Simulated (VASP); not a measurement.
# HfB2 (P6/mmm) in VASP: single point with PBE-based global hybrid with 30 % exact exchange

Aim: the single point of HfB2 with PBE-based global hybrid with 30 % exact exchange.

Everything below comes from runs of VASP 6.6.1. Logs are shortened: lines on timing, memory, paths and dates and some standing lists are left out, and cuts for length are marked.

## 1. The cell of the first run

It takes space group P6/mmm (No. 191, hexagonal). Conventional cell: a = 3.143 Å, b = 3.143 Å, c = 3.473 Å, α = 90.00°, β = 90.00°, γ = 120.00°. Within 3.3 Å of Hf (site symmetry 6/mmm) lie 12 B at 2.51 Å and 6 Hf at 3.14 Å. B (site symmetry -6m2) has 3 B at 1.81 Å within 2.4 Å.

## 2. Single point, PBE-based global hybrid with 30 % exact exchange

POSCAR reads:

```
HfB2
1.0
    3.1433302019      0.0000000000      0.0000000000
   -1.5716651009      2.7222038073      0.0000000000
    0.0000000000      0.0000000000      3.4726475493
Hf B
1 2
Direct
    0.0000000000      0.0000000000      0.0000000000
    0.3333333333      0.6666666667      0.5000000000
    0.6666666667      0.3333333333      0.5000000000
```

INCAR.step1 reads:

```
ALGO = Normal ; EDIFF = 1E-5
ENCUT = 520 ; GGA = PE
ISIF = 2 ; ISMEAR = 0
LASPH = True ; LREAL = False
LWAVE = True ; NBANDS = 15
NELM = 60 ; PREC = Accurate
SIGMA = 0.05
```

INCAR.step2 reads:

```
AEXX = 0.3 ; ALGO = Normal
EDIFF = 1E-6 ; ENCUT = 520
GGA = PE ; ISIF = 2
ISMEAR = 0 ; ISTART = 1
LASPH = True ; LCHARG = True
LELF = True ; LHFCALC = True
LREAL = False ; LVHAR = True
LWAVE = False ; NBANDS = 15
NELM = 60 ; PREC = Accurate
PRECFOCK = Normal ; SIGMA = 0.05
```

KPOINTS reads:

```
k-points
0
Gamma
  6 6 6
```

Potentials or basis: VASP PAW PBE potentials, release 64 (Hf_pv, B).

Started as:

```sh
cat potpaw_PBE.64/Hf_pv/POTCAR potpaw_PBE.64/B/POTCAR > POTCAR
cp INCAR.step1 INCAR
mpirun -np 1 vasp_std > vasp.out
cp INCAR.step2 INCAR
mpirun -np 1 vasp_std > vasp.out
```

OUTCAR:

```text
AEXX = 0.3
   EDIFF = 1E-6
   ENCUT = 520
   GGA = PE
   ISIF = 2
   ISMEAR = 0
   ISTART = 1
   LASPH = True
   LHFCALC = True
   LREAL = False
   NELM = 60
   PREC = Accurate
   PRECFOCK = Normal

 ion  position               nearest neighbor table
   1  0.000  0.000  0.000-   2 2.51   3 2.51   2 2.51   3 2.51   2 2.51   2 2.51   3 2.51   3 2.51
                             3 2.51   3 2.51   2 2.51   2 2.51
   2  0.333  0.667  0.500-   3 1.81   3 1.81   3 1.81   1 2.51   1 2.51   1 2.51   1 2.51   1 2.51
                             1 2.51
   3  0.667  0.333  0.500-   2 1.81   2 1.81   2 1.81   1 2.51   1 2.51   1 2.51   1 2.51   1 2.51
                             1 2.51

  LATTYP: Found a hexagonal cell.
 ALAT       =     3.1433302019
 C/A-ratio  =     1.1047670229

  Lattice vectors:

 A1 = (   3.1433302019,   0.0000000000,   0.0000000000)
 A2 = (  -1.5716651009,   2.7222038073,   0.0000000000)
 A3 = (   0.0000000000,   0.0000000000,   3.4726475493)

Analysis of symmetry for initial positions (statically):
=====================================================================
 Subroutine PRICEL returns:
 Original cell was already a primitive cell.

 Routine SETGRP: Setting up the symmetry group for a
 hexagonal supercell.

 Subroutine GETGRP returns: Found 24 space group operations
 (whereof 24 operations were pure point group operations)
 out of a pool of 24 trial point group operations.

The static configuration has the point symmetry D_6h.

Analysis of symmetry for dynamics (positions and initial velocities):
=====================================================================
 Subroutine PRICEL returns:
 Original cell was already a primitive cell.

 Routine SETGRP: Setting up the symmetry group for a
 hexagonal supercell.

 Subroutine GETGRP returns: Found 24 space group operations
 (whereof 24 operations were pure point group operations)
 out of a pool of 24 trial point group operations.

The dynamic configuration has the point symmetry D_6h.

 Subroutine INISYM returns: Found 24 space group operations
 (whereof 24 operations are pure point group operations),
 and found     1 'primitive' translations

----------------------------------------------------------------------------------------

                                     Primitive cell

  volume of cell :      29.7147

  direct lattice vectors                    reciprocal lattice vectors
     3.143330202  0.000000000  0.000000000     0.318133933  0.183674712  0.000000000
    -1.571665101  2.722203807  0.000000000     0.000000000  0.367349424  0.000000000
[... 104 lines left out ...]
   IALGO  =     38    algorithm
   IMIX   =      1    mixing-type and parameters
     AMIX     =   0.40;   BMIX     =  1.00
     AMIX_MAG =   1.60;   BMIX_MAG =  1.00
  volume/ion in A,a.u.               =       9.90        66.84
  Fermi-wavevector in a.u.,A,eV,Ry     =   1.331857  2.516845 24.134612  1.773844
  Thomas-Fermi vector in A             =   2.460836
   LORBIT       =      0    0 simple, 1 ext, 2 COOP (PROOUT), +10 PAW based schemes
   GGA     = PE    functional components
   LHFCALC =     T    Hartree Fock is set to
   PRECFOCK=normal    Normal, Fast or Accurate (Low or Medium for compatibility)
   ENCUT4O =  -1.0   cutoff for four orbital integrals eV
   NKREDX  =     1    reduce k-point grid by
   NKREDY  =     1    reduce k-point grid by
   NKREDZ  =     1    reduce k-point grid by
   AEXX    =    0.3000 exact exchange contribution
   HFSCREEN=    0.0000 screening length (either q_TF or 0.3 A-1)
   HFSCREENC=   0.0000 screening length for correlation (either q_TF or 0.3 A-1)
   ENCUTFOCK=  -1.0 apply spherical cutoff to Coloumb kernel
   IVDW    =     0    specifies the selected vdW correction
   LEPSILON=     F    determine dielectric tensor
   LRPA    =     F    only Hartree local field effects (RPA)
 non-spin polarized calculation
 Gauss-broadening in eV      SIGMA  =   0.05
  energy-cutoff  :      520.00
  volume of cell :       29.71
 maximum number of plane-waves:       816
 NGX is ok and might be reduce to    24
  NGX = 18; NGY = 18; NGZ = 20

 number of electron      15.9999998 magnetization

 Free energy of the ion-electron system (eV)
  ---------------------------------------------------
  ext. energy  EPLUGINS =         0.00000000
  ---------------------------------------------------
  free energy    TOTEN  =       -32.08646830 eV

  energy without entropy =      -32.08521996  energy(sigma->0) =      -32.08584413

 E-fermi :   7.4478     XC(G=0):  -9.3421

 val. band max:        6.8131531003   @ k =   0.1667   0.1667   0.1667
 cond. band min:       7.4716487926   @ k =   0.1667   0.1667   0.1667
 fundamental gap:      0.6584956923
 Fermi energy:         7.4478019788

 k-point     1 :       0.0000    0.0000    0.0000
  band No.  band energies     occupation
      1     -26.3322      2.00000
      2     -25.7579      2.00000
      3     -25.7579      2.00000
      4      -8.8785      2.00000
      5       3.6303      2.00000
      6       3.6303      2.00000
      7       3.7362      2.00000
      8       3.7443      2.00000
      9      12.9224      0.00000
     10      12.9224      0.00000
     11      13.6738      0.00000
     12      13.6738      0.00000
     13      13.6919      0.00000
     14      13.7574      0.00000
[... 401 lines left out ...]
      2     -26.3876      2.00000
      3     -25.8704      2.00000
      4      -5.4874      2.00000
      5      -0.3328      2.00000
      6       0.4203      2.00000
      7       1.8549      2.00000
      8       4.1733      2.00000
      9      11.9378      0.00000
     10      12.7242      0.00000
     11      12.9214      0.00000
     12      14.9976      0.00000
     13      17.4946      0.00000
     14      18.2279      0.00000
     15      20.6288      0.00000

 [... further k-points ...]
[... 5 lines left out ...]
  --------------------------------------------------------------------------------------
  -------------------------------------------------------------------------------------
  Total       -0.6303020     -0.6303020     -1.0395017     -0.0000000     -0.0000000     -0.0000000
  in kB      -33.9850515    -33.9850515    -56.0485552     -0.0000000     -0.0000000     -0.0000000
  external PRESSURE =     -41.3395527 kB  Pullay stress =       0.0000000 kB

 VOLUME and BASIS-vectors are now :
 -----------------------------------------------------------------------------
  energy-cutoff  :      520.00
  volume of cell :       29.71
      direct lattice vectors                 reciprocal lattice vectors
     3.143330202  0.000000000  0.000000000     0.318133933  0.183674712  0.000000000
    -1.571665101  2.722203807  0.000000000     0.000000000  0.367349424  0.000000000
     0.000000000  0.000000000  3.472647549     0.000000000  0.000000000  0.287964726

 POSITION                                       TOTAL-FORCE (eV/Angst)
 -----------------------------------------------------------------------------------
      0.00000      0.00000      0.00000        -0.000000      0.000000      0.000000
     -0.00000      1.81480      1.73632         0.000000      0.000000      0.000000
      1.57167      0.90740      1.73632        -0.000000     -0.000000      0.000000
 -----------------------------------------------------------------------------------
    total drift:                               -0.000000      0.000000      0.000000

  FREE ENERGIE OF THE ION-ELECTRON SYSTEM (eV)
  ---------------------------------------------------
  free  energy   TOTEN  =       -32.0864682996 eV

  energy  without entropy=      -32.0852199553  energy(sigma->0) =      -32.08584413
```

OUTCAR.step1:

```text
EDIFF = 1E-5
   ENCUT = 520
   GGA = PE
   ISIF = 2
[... 663 lines left out ...]
      0.00000      0.00000      0.00000        -0.000000      0.000000      0.000000
     -0.00000      1.81480      1.73632         0.000000     -0.000000      0.000000
      1.57167      0.90740      1.73632        -0.000000      0.000000      0.000000
 -----------------------------------------------------------------------------------
    total drift:                               -0.000000      0.000000      0.000000

  FREE ENERGIE OF THE ION-ELECTRON SYSTEM (eV)
  ---------------------------------------------------
  free  energy   TOTEN  =       -26.3443158603 eV

  energy  without entropy=      -26.3430130743  energy(sigma->0) =      -26.34366447
```

OSZICAR.step1:

```text
N       E                     dE             d eps       ncg     rms          rms(c)
DAV:   1     0.305896975372E+02    0.30590E+02   -0.82787E+03   848   0.102E+03
DAV:   2    -0.272062973413E+02   -0.57796E+02   -0.53800E+02  1107   0.221E+02
DAV:   3    -0.287199319867E+02   -0.15136E+01   -0.15062E+01  1078   0.266E+01
DAV:   4    -0.287256223435E+02   -0.56904E-02   -0.56877E-02   966   0.204E+00
DAV:   5    -0.287256546647E+02   -0.32321E-04   -0.32321E-04  1134   0.137E-01    0.526E+01
DAV:   6    -0.264554825142E+02    0.22702E+01   -0.28378E+00   987   0.121E+01    0.385E+01
DAV:   7    -0.264012706051E+02    0.54212E-01   -0.83726E-01  1071   0.679E+00    0.118E+01
DAV:   8    -0.263467633374E+02    0.54507E-01   -0.19212E-01   980   0.331E+00    0.151E+00
DAV:   9    -0.263443615462E+02    0.24018E-02   -0.13888E-02   987   0.925E-01    0.329E-01
DAV:  10    -0.263443127430E+02    0.48803E-04   -0.44806E-04  1022   0.165E-01    0.221E-01
DAV:  11    -0.263443158603E+02   -0.31172E-05   -0.34520E-05  1043   0.444E-02
   1 F= -.26344316E+02 E0= -.26343664E+02  d E =-.130279E-02
```

Wall time 66 min (1 thread of Intel Xeon 8259CL, shared host); peak memory 0.17 GiB.

Results:

- Free energy: -32.0865 eV
- Pressure: -4.1 GPa
- Band gap on the k mesh: zero (bands 8 and 9 overlap by 1.70 eV)

Stress tensor (GPa, compression positive):
```
-3.40  0.00  0.00
 0.00 -3.40  0.00
 0.00  0.00 -5.60
```

Caveat: the k points lie up to 0.38 Å⁻¹ apart, too coarse for converged energies and pressures of a metal; the PAW data sets were made with another functional, which shifts forces and pressure a little; spin-orbit coupling is left out, which moves the levels of the heavy elements.

The gap in the log of VASP goes by the Fermi energy; the results here count the filled bands.